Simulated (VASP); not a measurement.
Write the native input for VASP 6.6.1 that does the following.

- Task: single point
- Functional: PBE
- Potentials or basis: VASP PAW PBE potentials, release 64 (I, Ag)
- Cutoff: 500 eV
- k mesh: 7 × 7 × 7
- Occupations: fermi-dirac, width 0.05 eV
- Spin: no spin polarisation
- Dipole correction: no
- Further INCAR settings: ALGO = Normal; EDIFF = 1e-06; NBANDS = 16

The structure of AgI lies in POSCAR:

```
AgI
1.0
    0.0000000000      3.2365000000      3.2365000000
    3.2365000000      0.0000000000      3.2365000000
    3.2365000000      3.2365000000      0.0000000000
I Ag
1 1
Direct
    0.7500000000      0.7500000000      0.7500000000
    0.0000000000      0.0000000000      0.0000000000
```

The input as run:

INCAR

```
  PREC = Accurate
  ENCUT = 500
  EDIFF = 1E-6
  ISMEAR = -1
  SIGMA = 0.05
  LREAL = F
  LASPH = T
  NELM = 120
  ALGO = Normal
  ISIF = 2
  LWAVE = F
  LCHARG = T
  GGA = PE
  LELF = T
  LVHAR = T
  NBANDS = 16
  GGA_COMPAT = F
```

KPOINTS

```
regular mesh
0
Gamma
  7 7 7
```

Potentials or basis: VASP PAW PBE potentials, release 64 (I, Ag).

Command:

```bash
$ cat potpaw_PBE.64/I/POTCAR potpaw_PBE.64/Ag/POTCAR > POTCAR
$ mpirun -np 1 vasp_std > vasp.out
```

Results of the run:

```yaml
Pressure: 2.2 GPa
Band_gap_on_the_k_mesh: 1.34 eV, direct
```

Caveat: spin-orbit coupling is left out, which moves the levels of the heavy elements.

Run time: 37 s on 1 thread of AMD EPYC 7R13, with other jobs on the host, peak memory 0.18 GiB.
